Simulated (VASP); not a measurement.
# BaTiO3 (P4mm) in VASP: relaxation of shape and atoms at fixed volume with PBE

Aim: the relaxation of shape and atoms at fixed volume of BaTiO3 with PBE.

Program: VASP 6.6.1. These are calculated values, not measurements. Logs are shortened: lines on timing, memory, paths and dates and some standing lists are left out, and cuts for length are marked.

## (1) The cell of the first run

Symmetry: P4mm, No. 99, tetragonal system. The conventional cell has a = 4.000 Å, b = 4.000 Å, c = 4.018 Å, α = 90.00°, β = 90.00°, γ = 90.00°. Ba (site symmetry 4mm) has 12 O at 2.79 to 2.88 Å and 8 Ti at 3.45 to 3.49 Å within 3.7 Å. Within 2.5 Å of Ti (site symmetry 4mm) lie 6 O at 1.89 to 2.13 Å. O (site symmetry 4mm) has 2 Ti at 1.89 to 2.13 Å within 2.5 Å. O (site symmetry 2mm) has 2 Ti at 2.00 Å and 4 Ba at 2.79 to 2.88 Å and 8 O at 2.83 to 2.84 Å within 2.9 Å.

## (2) Relaxation of shape and atoms at fixed volume, PBE

Input file INCAR:

```
SYSTEM = BaTiO3
PREC     = Accurate       ! precision mode
ENCUT    = 600            ! plane-wave cutoff, eV
EDIFF    = 1E-7           ! SCF threshold, eV
ISMEAR   = 0              ! smearing method
SIGMA    = 0.05           ! smearing width, eV
LREAL    = .FALSE.        ! projectors in reciprocal space
LASPH    = .TRUE.         ! aspherical terms in the spheres
NELM     = 120            ! most SCF steps
ALGO     = Normal         ! electronic algorithm
ISIF     = 4              ! what is computed and relaxed
LWAVE    = .FALSE.        ! write WAVECAR
LCHARG   = .FALSE.        ! write CHGCAR
GGA      = PE             ! functional
IBRION   = 2              ! ionic algorithm
NSW      = 60             ! ionic steps
EDIFFG   = -0.01          ! ionic threshold
GGA_COMPAT= .FALSE.      
NELMIN   = 4
```

Input file KPOINTS:

```
regular mesh
0
G
  6 6 6
  0 0 0
```

Input file POSCAR:

```
BaTiO3
1.0
    3.9998000000      0.0000000000      0.0000000000
    0.0000000000      3.9998000000      0.0000000000
    0.0000000000      0.0000000000      4.0180000000
Ba Ti O
1 1 3
Direct
    0.0000000000      0.0000000000      0.0000000000
    0.5000000000      0.5000000000      0.4900000000
    0.5000000000      0.5000000000      0.0190000000
    0.5000000000      0.0000000000      0.5170000000
    0.0000000000      0.5000000000      0.5170000000
```

Potentials or basis: VASP PAW PBE potentials, release 64 (Ba_sv, Ti_sv, O).

On the command line:

```
$ cat potpaw_PBE.64/Ba_sv/POTCAR potpaw_PBE.64/Ti_sv/POTCAR potpaw_PBE.64/O/POTCAR > POTCAR
$ mpirun -np 1 vasp_std > vasp.out
```

OUTCAR:

```text
SYSTEM = BaTiO3
   PREC = Accurate
   ENCUT = 600
   EDIFF = 1E-7
   ISMEAR = 0
   LREAL = .FALSE.
   LASPH = .TRUE.
   NELM = 120
   ISIF = 4
   GGA = PE
   IBRION = 2
   NSW = 60
   EDIFFG = -0.01
   NELMIN = 4

 ion  position               nearest neighbor table
   1  0.000  0.000  0.000-   4 2.79   5 2.79   5 2.79   4 2.79   3 2.83   3 2.83   3 2.83   3 2.83
                             4 2.88   5 2.88   5 2.88   4 2.88   2 3.45   2 3.45   2 3.45   2 3.45
   2  0.500  0.500  0.490-   3 1.89   4 2.00   5 2.00   4 2.00   5 2.00   3 2.13   1 3.45   1 3.45
                             1 3.45   1 3.45   1 3.49   1 3.49   1 3.49   1 3.49
   3  0.500  0.500  0.019-   2 1.89   2 2.13   1 2.83   1 2.83   1 2.83   1 2.83
   4  0.500  0.000  0.517-   2 2.00   2 2.00   1 2.79   1 2.79   1 2.88   1 2.88
   5  0.000  0.500  0.517-   2 2.00   2 2.00   1 2.79   1 2.79   1 2.88   1 2.88

  LATTYP: Found a simple tetragonal cell.
 ALAT       =     3.9998000000
 C/A-ratio  =     1.0045502275

  Lattice vectors:

 A1 = (   3.9998000000,   0.0000000000,   0.0000000000)
 A2 = (   0.0000000000,   3.9998000000,   0.0000000000)
 A3 = (   0.0000000000,   0.0000000000,   4.0180000000)

Analysis of symmetry for initial positions (statically):
=====================================================================
 Subroutine PRICEL returns:
 Original cell was already a primitive cell.

 Routine SETGRP: Setting up the symmetry group for a
 simple tetragonal supercell.

 Subroutine GETGRP returns: Found  8 space group operations
 (whereof  8 operations were pure point group operations)
 out of a pool of 16 trial point group operations.

The static configuration has the point symmetry C_4v.

Analysis of symmetry for dynamics (positions and initial velocities):
=====================================================================
 Subroutine PRICEL returns:
 Original cell was already a primitive cell.

 Routine SETGRP: Setting up the symmetry group for a
 simple tetragonal supercell.

 Subroutine GETGRP returns: Found  8 space group operations
 (whereof  8 operations were pure point group operations)
 out of a pool of 16 trial point group operations.

The dynamic configuration has the point symmetry C_4v.

 Subroutine INISYM returns: Found  8 space group operations
 (whereof  8 operations are pure point group operations),
 and found     1 'primitive' translations

----------------------------------------------------------------------------------------

                                     Primitive cell

  volume of cell :      64.2816

  direct lattice vectors                    reciprocal lattice vectors
[... 106 lines left out ...]
   EMIN   =  10.00;   EMAX   =-10.00  energy-range for DOS
   EFERMI =   0.00;   METHOD = LEGACY
   ISMEAR =     0;   SIGMA  =   0.05  broadening in eV -4-tet -1-fermi 0-gaus
   EFERMI_NEDOS =   21; number of points for ismear=-14 and -15
   IALGO  =     38    algorithm
   IMIX   =      4    mixing-type and parameters
     AMIX     =   0.40;   BMIX     =  1.00
     AMIX_MAG =   1.60;   BMIX_MAG =  1.00
  volume/ion in A,a.u.               =      12.86        86.76
  Fermi-wavevector in a.u.,A,eV,Ry     =   1.397653  2.641181 26.578078  1.953434
  Thomas-Fermi vector in A             =   2.520888
   LORBIT       =      0    0 simple, 1 ext, 2 COOP (PROOUT), +10 PAW based schemes
   GGA     = PE    functional components
   LHFCALC =     F    Hartree Fock is set to
   AEXX    =    0.0000 exact exchange contribution
   IVDW    =     0    specifies the selected vdW correction
   LEPSILON=     F    determine dielectric tensor
   LRPA    =     F    only Hartree local field effects (RPA)
 conjugate gradient relaxation of ions
 non-spin polarized calculation
 Gauss-broadening in eV      SIGMA  =   0.05
  energy-cutoff  :      600.00
  volume of cell :       64.28
 maximum number of plane-waves:      2176
 NGX is ok and might be reduce to    32

--------------------------------------- Ionic step        1  -------------------------------------------

 number of electron      39.9999999 magnetization

 Free energy of the ion-electron system (eV)
  ---------------------------------------------------
  ext. energy  EPLUGINS =         0.00000000
  ---------------------------------------------------
  free energy    TOTEN  =       -39.98893636 eV

  energy without entropy =      -39.98893636  energy(sigma->0) =      -39.98893636

------------------------ aborting loop because EDIFF is reached ----------------------------------------

  FORCE on cell =-STRESS in cart. coord.  units (eV):
  Direction    XX          YY          ZZ          XY          YZ          ZX
  --------------------------------------------------------------------------------------
  -------------------------------------------------------------------------------------
  Total        1.4990109      1.4990109      1.8717527      0.0000000     -0.0000000      0.0000000
  in kB       37.3618934     37.3618934     46.6522463      0.0000000     -0.0000000      0.0000000
  external PRESSURE =      40.4586777 kB  Pullay stress =       0.0000000 kB
[... 299 lines left out ...]
--------------------------------------- Ionic step        9  -------------------------------------------

 number of electron      39.9999997 magnetization

 Free energy of the ion-electron system (eV)
  ---------------------------------------------------
  ext. energy  EPLUGINS =         0.00000000
  ---------------------------------------------------
  free energy    TOTEN  =       -39.99872410 eV

  energy without entropy =      -39.99872410  energy(sigma->0) =      -39.99872410

 E-fermi :   4.2831     XC(G=0): -11.2349

 val. band max:        3.9170167573   @ k =   0.5000   0.5000   0.5000
 cond. band min:       5.7155951531   @ k =   0.0000   0.0000   0.0000
 fundamental gap:      1.7985783958
 Fermi energy:         4.2830527342

 k-point     1 :       0.0000    0.0000    0.0000
  band No.  band energies     occupation
      1     -52.6537      2.00000
      2     -28.9368      2.00000
      3     -28.8675      2.00000
      4     -28.8675      2.00000
      5     -21.0340      2.00000
      6     -13.0727      2.00000
[... 637 lines left out ...]
     23       7.6854      0.00000
     24       8.7627      0.00000

 [... further k-points ...]

------------------------ aborting loop because EDIFF is reached ----------------------------------------

  FORCE on cell =-STRESS in cart. coord.  units (eV):
  Direction    XX          YY          ZZ          XY          YZ          ZX
  --------------------------------------------------------------------------------------
  -------------------------------------------------------------------------------------
  Total        2.0968319      2.0968319      2.0804533      0.0000000      0.0000000      0.0000000
  in kB       52.2622034     52.2622034     51.8539771      0.0000000      0.0000000      0.0000000
  external PRESSURE =      52.1261280 kB  Pullay stress =       0.0000000 kB
[... 20 lines left out ...]
  FREE ENERGIE OF THE ION-ELECTRON SYSTEM (eV)
  ---------------------------------------------------
  free  energy   TOTEN  =       -39.9987241000 eV

  energy  without entropy=      -39.9987241000  energy(sigma->0) =      -39.99872410

 reached required accuracy - stopping structural energy minimisation
```

OSZICAR:

```text
N       E                     dE             d eps       ncg     rms          rms(c)
DAV:   1     0.489520558769E+03    0.48952E+03   -0.23191E+04  1920   0.200E+03
DAV:   2     0.449874472746E+01   -0.48502E+03   -0.47770E+03  2344   0.521E+02
DAV:   3    -0.483854823582E+02   -0.52884E+02   -0.51101E+02  2792   0.156E+02
[... 80 lines left out ...]
       N       E                     dE             d eps       ncg     rms          rms(c)
DAV:   1    -0.399987085450E+02    0.27927E-05   -0.89793E-03  1968   0.713E-01    0.224E-02
DAV:   2    -0.399987269728E+02   -0.18428E-04   -0.26316E-04  2112   0.118E-01    0.124E-02
DAV:   3    -0.399987247175E+02    0.22553E-05   -0.14621E-05  2640   0.276E-02    0.587E-03
DAV:   4    -0.399987240978E+02    0.61967E-06   -0.21049E-06  2384   0.118E-02    0.142E-03
DAV:   5    -0.399987241000E+02   -0.22092E-08   -0.17859E-07  1832   0.364E-03
   9 F= -.39998724E+02 E0= -.39998724E+02  d E =-.184794E-03
```

Run time: 6.7 min. Hardware: 1 thread of Oxide Virtual Turin-like, shared host; peak memory 0.21 GiB.

Results:

```yaml
Free_energy: -39.9987 eV
Energy_gained_by_relaxing: 2.0 meV/atom
Ionic_steps: 9
Pressure_after_relaxing: 5.2 GPa
Largest_force_after_relaxing: 0.008 eV/Å
Band_gap_on_the_k_mesh: 1.80 eV (least direct gap 2.21 eV)
```

Forces on the atoms (eV/Å):
```
Ba   0.000  0.000 -0.003
Ti   0.000  0.000  0.002
O    0.000  0.000  0.008
O    0.000  0.000 -0.004
O    0.000  0.000 -0.004
```

Step by step:
| step | energy change (eV) | largest force (eV/Å) | pressure (GPa) | volume (Å³) |
| --- | --- | --- | --- | --- |
| 1 | 0.0000 | 0.2781 | 4.05 | 64.28 |
| 2 | -0.0053 | 0.1344 | 4.33 | 64.28 |
| 3 | -0.0073 | 0.0779 | 4.72 | 64.28 |
| 4 | -0.0086 | 0.0656 | 4.84 | 64.28 |
| 5 | -0.0091 | 0.0563 | 4.97 | 64.28 |
| 6 | -0.0096 | 0.0482 | 5.18 | 64.28 |
| 7 | -0.0096 | 0.0473 | 5.20 | 64.28 |
| 8 | -0.0098 | 0.0146 | 5.21 | 64.28 |
| 9 | -0.0098 | 0.0085 | 5.21 | 64.28 |

Final structure:
```yaml
crystal:
  lattice:
    - [3.97599, 0.00000, 0.00000]
    - [0.00000, 3.97599, 0.00000]
    - [0.00000, 0.00000, 4.06627]
  atoms:
    - { symbol: Ba, position: [0.00000, 0.00000, 0.99933] }
    - { symbol: Ti, position: [0.50000, 0.50000, 0.48255] }
    - { symbol: O, position: [0.50000, 0.50000, 0.02784] }
    - { symbol: O, position: [0.50000, 0.00000, 0.51664] }
    - { symbol: O, position: [0.00000, 0.50000, 0.51664] }
```

Caveat: spin-orbit coupling is left out, which moves the levels of the heavy elements.
